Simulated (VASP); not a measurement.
# SrCdCl4 in VASP: further runs

Runs on SrCdCl4. Level: PBE+D3(BJ). Tasks: single point.

Everything below comes from runs of VASP 6.6.1. Logs are shortened: lines on timing, memory, paths and dates and some standing lists are left out, and cuts for length are marked.

## 1. The cell of the first run

It takes space group P-3m1 (No. 164, trigonal). The conventional cell has a = 4.118 Å, b = 4.118 Å, c = 11.453 Å, α = 90.00°, β = 90.00°, γ = 120.00°. Within 3.7 Å of Sr (site symmetry -3m) lie 6 Cl at 2.84 Å. Within 3.6 Å of Cd (site symmetry -3m) lie 6 Cl at 2.71 Å. Within 4.2 Å of Cl (site symmetry 3m) lie 3 Sr at 2.84 Å and 12 Cl at 3.72 to 4.12 Å. Cl (site symmetry 3m) has 3 Cd at 2.71 Å and 6 Cl at 3.53 to 3.72 Å within 3.8 Å.

## 2. Single point, PBE+D3(BJ)

The input, INCAR:

```
SYSTEM = SrCdCl4
ALGO = Normal ; EDIFF = 1E-6
ENCUT = 520 ; GGA = PE
ISIF = 2 ; ISMEAR = 0
IVDW = 12 ; LASPH = .True.
LCHARG = .False. ; LREAL = .False.
LWAVE = .False. ; NBANDS = 62
NELM = 80 ; PREC = Accurate
SIGMA = 0.1
```

The input, KPOINTS:

```
k-points
0
Gamma
  4 2 1
  0 0 0
```

The input, POSCAR:

```
SrCdCl4
1.0
    2.0590873062     -3.5664438315      0.0000000000
   -6.1772619185     -3.5664438315      0.0000000000
    0.0000000000      0.0000000000    -11.4527769313
Sr Cd Cl
2 2 8
Direct
    1.0000000000      1.0000000000      1.0000000000
    0.5000000000      0.5000000000      1.0000000000
    0.0000000000      1.0000000000      0.5000000000
    0.5000000000      0.5000000000      0.5000000000
    0.5000000000      0.8333333333      0.1361050272
    1.0000000000      0.3333333333      0.1361050272
    1.0000000000      0.6666666667      0.8638949728
    0.5000000000      0.1666666667      0.8638949728
    0.5000000000      0.8333333333      0.6138859807
    1.0000000000      0.3333333333      0.6138859807
    1.0000000000      0.6666666667      0.3861140193
    0.5000000000      0.1666666667      0.3861140193
```

Potentials or basis: VASP PAW PBE potentials, release 64 (Sr_sv, Cd, Cl).

Command:

```sh
$ cat potpaw_PBE.64/Sr_sv/POTCAR potpaw_PBE.64/Cd/POTCAR potpaw_PBE.64/Cl/POTCAR > POTCAR
$ mpirun -np 1 vasp_std > vasp.out
```

OUTCAR:

```text
SYSTEM = SrCdCl4
   EDIFF = 1E-6
   ENCUT = 520
   GGA = PE
   ISIF = 2
   ISMEAR = 0
   IVDW = 12
   LASPH = .True.
   LREAL = .False.
   NELM = 80
   PREC = Accurate
 IVDW          = 12

 ion  position               nearest neighbor table
   1  0.000  0.000  0.000-   6 2.84   7 2.84   8 2.84   5 2.84   5 2.84   8 2.84   2 4.12   2 4.12
                             2 4.12   2 4.12
   2  0.500  0.500  0.000-   5 2.84   8 2.84   7 2.84   6 2.84   6 2.84   7 2.84   1 4.12   1 4.12
                             1 4.12   1 4.12
   3  0.000  0.000  0.500-  10 2.71  11 2.71  12 2.71   9 2.71   9 2.71  12 2.71
   4  0.500  0.500  0.500-   9 2.71  12 2.71  11 2.71  10 2.71  10 2.71  11 2.71
   5  0.500  0.833  0.136-   2 2.84   1 2.84   1 2.84
   6  0.000  0.333  0.136-   1 2.84   2 2.84   2 2.84
   7  0.000  0.667  0.864-   1 2.84   2 2.84   2 2.84
   8  0.500  0.167  0.864-   2 2.84   1 2.84   1 2.84
   9  0.500  0.833  0.614-   4 2.71   3 2.71   3 2.71
  10  0.000  0.333  0.614-   3 2.71   4 2.71   4 2.71
  11  0.000  0.667  0.386-   3 2.71   4 2.71   4 2.71
  12  0.500  0.167  0.386-   4 2.71   3 2.71   3 2.71

  LATTYP: Found a simple orthorhombic cell.
 ALAT       =     4.1181746123
 B/A-ratio  =     1.7320508076
 C/A-ratio  =     2.7810323771

  Lattice vectors:

 A1 = (   2.0590873062,  -3.5664438315,   0.0000000000)
 A2 = (  -6.1772619185,  -3.5664438315,   0.0000000000)
 A3 = (   0.0000000000,   0.0000000000, -11.4527769313)

Analysis of symmetry for initial positions (statically):
=====================================================================
 Subroutine PRICEL returns following result:

  LATTYP: Found a hexagonal cell.
 ALAT       =     4.1181746123
 C/A-ratio  =     2.7810323771

  Lattice vectors:

 A1 = (  -2.0590873062,   3.5664438315,   0.0000000000)
 A2 = (   4.1181746123,   0.0000000000,   0.0000000000)
 A3 = (   0.0000000000,   0.0000000000, -11.4527769313)

   2 primitive cells build up your supercell.

 Routine SETGRP: Setting up the symmetry group for a
 simple orthorhombic supercell.

 Subroutine GETGRP returns: Found  4 space group operations
 (whereof  4 operations were pure point group operations)
 out of a pool of  8 trial point group operations.

The static configuration has the point symmetry C_2h.

Analysis of symmetry for dynamics (positions and initial velocities):
=====================================================================
 Subroutine PRICEL returns following result:

  LATTYP: Found a hexagonal cell.
 ALAT       =     4.1181746123
 C/A-ratio  =     2.7810323771

  Lattice vectors:

 A1 = (  -2.0590873062,   3.5664438315,   0.0000000000)
 A2 = (   4.1181746123,   0.0000000000,   0.0000000000)
 A3 = (   0.0000000000,   0.0000000000, -11.4527769313)

   2 primitive cells build up your supercell.

 Routine SETGRP: Setting up the symmetry group for a
 simple orthorhombic supercell.

 Subroutine GETGRP returns: Found  4 space group operations
 (whereof  4 operations were pure point group operations)
 out of a pool of  8 trial point group operations.

The dynamic configuration has the point symmetry C_2h.

 Subroutine INISYM returns: Found  4 space group operations
 (whereof  4 operations are pure point group operations),
 and found     2 'primitive' translations

----------------------------------------------------------------------------------------

                                     Primitive cell

  volume of cell :     168.2097

  direct lattice vectors                    reciprocal lattice vectors
    -2.059087306  3.566443832  0.000000000     0.000000000  0.280391350  0.000000000
     4.118174612  0.000000000  0.000000000     0.242826032  0.140195675  0.000000000
     0.000000000  0.000000000-11.452776931     0.000000000  0.000000000 -0.087315068

  length of vectors
     4.118174612  4.118174612 11.452776931     0.280391350  0.280391350  0.087315068

  position of ions in fractional coordinates (direct lattice)
     0.000000000  0.000000000  0.000000000
     0.000000000  0.000000000  0.500000000
     0.666666667  0.333333333  0.136105027
     0.333333333  0.666666667  0.863894973
     0.666666667  0.333333333  0.613885981
     0.333333333  0.666666667  0.386114019

  ion indices of the primitive-cell ions
   primitive index   ion index
                 1           1
                 2           3
                 3           6
                 4           7
                 5          10
                 6          11

----------------------------------------------------------------------------------------

 KPOINTS: k-points

Automatic generation of k-mesh.
 Grid dimensions read from file:
 generate k-points for:    4    2    1

 Generating k-lattice:

  Cartesian coordinates                     Fractional coordinates (reciprocal lattice)
     0.030353254 -0.052573378  0.000000000     0.250000000  0.000000000  0.000000000
    -0.060706508 -0.035048919  0.000000000     0.000000000  0.500000000  0.000000000
     0.000000000  0.000000000 -0.087315068     0.000000000  0.000000000  1.000000000

  Length of vectors
     0.060706508  0.070097837  0.087315068

  Shift w.r.t. Gamma in fractional coordinates (k-lattice)
     0.000000000  0.000000000  0.000000000

 Subroutine IBZKPT returns following result:
 ===========================================

 Found      6 irreducible k-points:

 Following reciprocal coordinates:
            Coordinates               Weight
  0.000000  0.000000  0.000000      1.000000
  0.250000  0.000000  0.000000      2.000000
  0.500000  0.000000  0.000000      1.000000
  0.000000  0.500000  0.000000      1.000000
  0.250000  0.500000  0.000000      2.000000
  0.500000  0.500000  0.000000      1.000000
   k-points           NKPTS =      6   k-points in BZ     NKDIM =      6   number of bands    NBANDS=     62
   number of dos      NEDOS =    301   number of ions     NIONS =     12
   total plane-waves  NPLWV = 155520
   dimension x,y,z NGX =    32 NGY =   54 NGZ =   90
   dimension x,y,z NGXF=    64 NGYF=  108 NGZF=  180
   ions per type =               2   2   8
   NGX,Y,Z   is equivalent  to a cutoff of  12.92, 12.59, 13.06 a.u.
   NGXF,Y,Z  is equivalent  to a cutoff of  25.84, 25.17, 26.13 a.u.
 SYSTEM =  SrCdCl4
   PREC   = accura    normal or accurate (medium, high low for compatibility)
   ISTART =      0    job   : 0-new  1-cont  2-samecut
   ICHARG =      2    charge: 1-file 2-atom 10-const
   ISPIN  =      1    spin polarized calculation?
   LNONCOLLINEAR =      F non collinear calculations
   LSORBIT =      F    spin-orbit coupling
   LASPH  =      T    aspherical Exc in radial PAW
   ENCUT  =  520.0 eV  38.22 Ry    6.18 a.u.   7.66 13.26 21.29*2*pi/ulx,y,z
   NELM   =     80;   NELMIN=  2; NELMDL= -5     # of ELM steps
   EDIFF  = 0.1E-05   stopping-criterion for ELM
   LREAL  =      F    real-space projection
   EDIFFG = 0.1E-04   stopping-criterion for IOM
   NSW    =      0    number of steps for IOM
   IBRION =     -1    ionic relax: 0-MD 1-quasi-New 2-CG
   NFREE  =      0    steps in history (QN), initial steepest desc. (CG)
   ISIF   =      2    stress and relaxation
   ISYM   =      2    0-nonsym 1-usesym 2-fastsym
   POTIM  = 0.5000    time-step for ionic-motion
   TEBEG  =    0.0;   TEEND  =   0.0 temperature during run
   PSTRESS=    0.0 pullay stress
   NELECT =     100.0000    total number of electrons
   NUPDOWN=      -1.0000    fix difference up-down
   EMIN   =  10.00;   EMAX   =-10.00  energy-range for DOS
   EFERMI =   0.00;   METHOD = LEGACY
   ISMEAR =     0;   SIGMA  =   0.10  broadening in eV -4-tet -1-fermi 0-gaus
   EFERMI_NEDOS =   21; number of points for ismear=-14 and -15
   IALGO  =     38    algorithm
   IMIX   =      4    mixing-type and parameters
     AMIX     =   0.40;   BMIX     =  1.00
     AMIX_MAG =   1.60;   BMIX_MAG =  1.00
  volume/ion in A,a.u.               =      28.03       189.19
  Fermi-wavevector in a.u.,A,eV,Ry     =   1.092566  2.064651 16.241293  1.193701
  Thomas-Fermi vector in A             =   2.228834
   LORBIT       =      0    0 simple, 1 ext, 2 COOP (PROOUT), +10 PAW based schemes
   GGA     = PE    functional components
   LHFCALC =     F    Hartree Fock is set to
   AEXX    =    0.0000 exact exchange contribution
   IVDW    =    12    specifies the selected vdW correction
   LEPSILON=     F    determine dielectric tensor
   LRPA    =     F    only Hartree local field effects (RPA)
 non-spin polarized calculation
 Gauss-broadening in eV      SIGMA  =   0.10
  energy-cutoff  :      520.00
  volume of cell :      336.42
 maximum number of plane-waves:      9095
 NGX is ok and might be reduce to    32
   NGX = 15   NGY = 27   NGZ = 43

 number of electron     100.0000000 magnetization

 number of electron      99.9999983 magnetization

 Free energy of the ion-electron system (eV)
  ---------------------------------------------------
  ext. energy  EPLUGINS =         0.00000000
  ---------------------------------------------------
  free energy    TOTEN  =       -39.99397726 eV

  energy without entropy =      -39.99397726  energy(sigma->0) =      -39.99397726

 E-fermi :  -0.0616     XC(G=0):  -8.2957

 val. band max:       -0.5834580614   @ k =   0.0000   0.0000   0.0000
 cond. band min:       2.7985028048   @ k =   0.0000   0.0000   0.0000
 fundamental gap:      3.3819608661
 Fermi energy:        -0.0616265959

 k-point     1 :       0.0000    0.0000    0.0000
  band No.  band energies     occupation
      1     -33.0573      2.00000
      2     -33.0361      2.00000
      3     -15.7242      2.00000
      4     -15.5324      2.00000
      5     -15.1330      2.00000
      6     -15.1140      2.00000
[... 379 lines left out ...]
     61       8.1106      0.00000
     62       8.1412      0.00000

------------------------ aborting loop because EDIFF is reached ----------------------------------------

 Edisp (eV)   -2.59005

 E8    (eV) :    -1.0468

  FORCE on cell =-STRESS in cart. coord.  units (eV):
  Direction    XX          YY          ZZ          XY          YZ          ZX
  --------------------------------------------------------------------------------------
  -------------------------------------------------------------------------------------
  Total       0.32592     0.33292     0.28639    -0.00607     0.00150     0.00259
  in kB       1.55216     1.58553     1.36389    -0.02890     0.00713     0.01236
  external pressure =        1.50 kB  Pullay stress =        0.00 kB

 VOLUME and BASIS-vectors are now :
 -----------------------------------------------------------------------------
  energy-cutoff  :      520.00
  volume of cell :      336.42
      direct lattice vectors                 reciprocal lattice vectors
     2.059087306 -3.566443831  0.000000000     0.121413016 -0.210293512  0.000000000
    -6.177261919 -3.566443831  0.000000000    -0.121413016 -0.070097837  0.000000000
     0.000000000  0.000000000-11.452776931     0.000000000  0.000000000 -0.087315068

 POSITION                                       TOTAL-FORCE (eV/Angst)
 -----------------------------------------------------------------------------------
      0.00000      0.00000      0.00000         0.000000      0.000000      0.000000
     -2.05909     -3.56644      0.00000        -0.000000      0.000000      0.000000
      0.00000      0.00000     -5.72639         0.000000      0.000000      0.000000
     -2.05909     -3.56644     -5.72639        -0.000000      0.000000      0.000000
     -4.11817     -4.75526     -1.55878        -0.000008     -0.000005     -0.032919
     -2.05909     -1.18881     -1.55878        -0.000008     -0.000005     -0.032919
     -4.11817     -2.37763     -9.89400         0.000008      0.000005      0.032919
     -0.00000     -2.37763     -9.89400         0.000008      0.000005      0.032919
     -4.11817     -4.75526     -7.03070         0.000154      0.000089     -0.030594
     -2.05909     -1.18881     -7.03070         0.000154      0.000089     -0.030594
     -4.11817     -2.37763     -4.42208        -0.000154     -0.000089      0.030594
     -0.00000     -2.37763     -4.42208        -0.000154     -0.000089      0.030594
 -----------------------------------------------------------------------------------
    total drift:                               -0.000000     -0.000000     -0.000000

  FREE ENERGIE OF THE ION-ELECTRON SYSTEM (eV)
  ---------------------------------------------------
  free  energy   TOTEN  =       -42.5840319633 eV

  energy  without entropy=      -42.5840319633  energy(sigma->0) =      -42.58403196
```

Wall time 2.6 min (1 thread of Intel Xeon Platinum 8375C at 2.90GHz (Ice Lake), shared host); peak memory 0.47 GiB.

What came out:

```yaml
Free_energy: -42.5840 eV
Pressure: 0.2 GPa
Largest_force: 0.033 eV/Å
Band_gap_on_the_k_mesh: 3.38 eV
Dispersion_energy_per_atom: -0.216 eV
```

Forces in eV/Å, atoms in the order of the input:
```
Sr   0.000  0.000  0.000
Sr   0.000  0.000  0.000
Cd   0.000  0.000  0.000
Cd   0.000  0.000  0.000
Cl   0.000  0.000 -0.033
Cl   0.000  0.000 -0.033
Cl   0.000  0.000  0.033
Cl   0.000  0.000  0.033
Cl   0.000  0.000 -0.031
Cl   0.000  0.000 -0.031
Cl   0.000  0.000  0.031
Cl   0.000  0.000  0.031
```

Caveat: the k points lie up to 0.55 Å⁻¹ apart.

## 3. Single point, PBE+D3(BJ)

The input, INCAR:

```
SYSTEM = SrCdCl4
  PREC = Accurate
  ENCUT = 520
  EDIFF = 1E-7
  ISMEAR = 0
  SIGMA = 0.1
  LREAL = .FALSE.
  LASPH = .TRUE.
  NELM = 100
  ALGO = Normal
  ISIF = 2
  LWAVE = .FALSE.
  LCHARG = .FALSE.
  GGA = PE
  IVDW = 12
  NBANDS = 62
```

The input, KPOINTS:

```
Automatic mesh
0
G
  4 2 1
  0 0 0
```

The input, POSCAR:

```
SrCdCl4
1.0
    2.0575320126     -3.5616479561      0.0010936747
   -6.1843164747     -3.5685021131      0.0065724352
    0.0075164549      0.0080809991    -11.4711053412
Sr Cd Cl
2 2 8
Direct
    1.0001091438      0.9996199965      0.9986905141
    0.5005083226      0.4994375140      1.0020042947
   -0.0007128146      1.0003998536      0.4990807192
    0.4997801651      0.5005423258      0.5001960924
    0.5001343961      0.8348202347      0.1358114332
    1.0006543283      0.3311317905      0.1368954328
    1.0003689606      0.6642348514      0.8649227233
    0.5000734487      0.1680357686      0.8637725971
    0.4991643595      0.8345159573      0.6134679364
    1.0007940441      0.3341446762      0.6135038355
    0.9989564315      0.6663418078      0.3858066103
    0.5001692143      0.1667752236      0.3858478109
```

Potentials or basis: VASP PAW PBE potentials, release 64 (Sr_sv, Cd, Cl).

Command:

```sh
$ cat potpaw_PBE.64/Sr_sv/POTCAR potpaw_PBE.64/Cd/POTCAR potpaw_PBE.64/Cl/POTCAR > POTCAR
$ mpirun -np 1 vasp_std > vasp.out
```

Wall time 2.7 min (1 thread of Intel Xeon Platinum 8375C at 2.90GHz (Ice Lake), shared host); peak memory 0.45 GiB.

Results (log left out):

| Quantity | Value |
| --- | --- |
| Free energy | -42.5842 eV |
| Pressure | 0.1 GPa |
| Largest force | 0.033 eV/Å |
| Band gap on the k mesh | 3.38 eV |
| Dispersion energy per atom | -0.215 eV |

Forces in eV/Å, atoms in the order of the input:
```
Sr  -0.001 -0.001  0.002
Sr   0.000  0.000 -0.001
Cd   0.002 -0.004 -0.004
Cd   0.001  0.000  0.003
Cl   0.000 -0.001 -0.027
Cl   0.000  0.002 -0.027
Cl  -0.002 -0.001  0.033
Cl   0.001  0.000  0.030
Cl   0.004  0.000 -0.030
Cl  -0.001  0.004 -0.028
Cl  -0.002 -0.002  0.025
Cl  -0.002  0.003  0.025
```

Levels at points of the mesh, in eV from the valence-band top:
```
           k point  band 47  band 48  band 49  band 50  band 51  band 52  band 53  band 54
(0.00, 0.00, 0.00)    -0.35    -0.19    -0.19     0.00     3.38     4.47     5.33     5.97
(0.50, 0.00, 0.00)    -0.20    -0.20    -0.11    -0.11     4.79     4.79     6.24     6.25
(0.00, 0.50, 0.00)    -0.22    -0.22    -0.15    -0.14     4.28     4.28     5.79     5.79
(0.50, 0.50, 0.00)    -0.20    -0.20    -0.19    -0.19     4.47     4.47     5.33     5.33
```

Caveat: the k points lie up to 0.55 Å⁻¹ apart.
